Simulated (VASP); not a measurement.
Write the native input for VASP 6.6.1 that does the following.

- Task: single point
- Functional: PBE
- Potentials or basis: VASP PAW PBE potentials, release 64 (W_sv, Na_pv, Se)
- Cutoff: 400 eV
- k mesh: 3 × 4 × 3
- Occupations: gaussian, width 0.1 eV
- Spin: no spin polarisation
- Dipole correction: no
- Further INCAR settings: ALGO = Normal; EDIFF = 1e-06; NBANDS = 24

The structure of NaWSe2 lies in POSCAR:

```
NaWSe2
1.0
    4.9201600000      0.0880880000     -0.3686820000
   -0.1130460000      4.0087240000     -0.5763500000
    0.0090950000      0.6004280000      4.3047480000
W Na Se
1 1 2
Direct
    0.6839293926      0.4828045931      0.6890695770
    0.1983479133      0.9587603259      0.7281529184
    0.8000534975      0.0628621600      0.1915447616
    0.3259309763      0.4287628418      0.1580397617
```

These files were run (other wordings do the same):

INCAR

```
  ALGO = Normal
  EDIFF = 1E-6
  ENCUT = 400
  GGA = PE
  GGA_COMPAT = F
  ISIF = 2
  ISMEAR = 0
  LASPH = T
  LCHARG = F
  LREAL = F
  LWAVE = F
  NBANDS = 24
  NELM = 120
  PREC = Accurate
  SIGMA = 0.1
```

KPOINTS

```
k-points
0
Gamma
  3 4 3
```

Potentials or basis: VASP PAW PBE potentials, release 64 (W_sv, Na_pv, Se).

Command:

```console
$ cat potpaw_PBE.64/W_sv/POTCAR potpaw_PBE.64/Na_pv/POTCAR potpaw_PBE.64/Se/POTCAR > POTCAR
$ mpirun -np 1 vasp_std > vasp.out
```

It gave:

```yaml
Pressure: -5.9 GPa
Largest_force: 1.448 eV/Å
Band_gap_on_the_k_mesh: zero (an odd number of electrons rules out a gap without spin polarisation)
```

Caveat: the k points lie up to 0.48 Å⁻¹ apart, too coarse for converged energies and pressures of a metal; spin-orbit coupling is left out, which moves the levels of the heavy elements; an odd number of electrons without spin polarisation forces a metal; a magnetic or distorted state may lie lower.

It took 44 s on 1 thread of Intel(R) Xeon(R) Processor (Emerald Rapids), with other jobs on the host, peak memory 0.17 GiB.
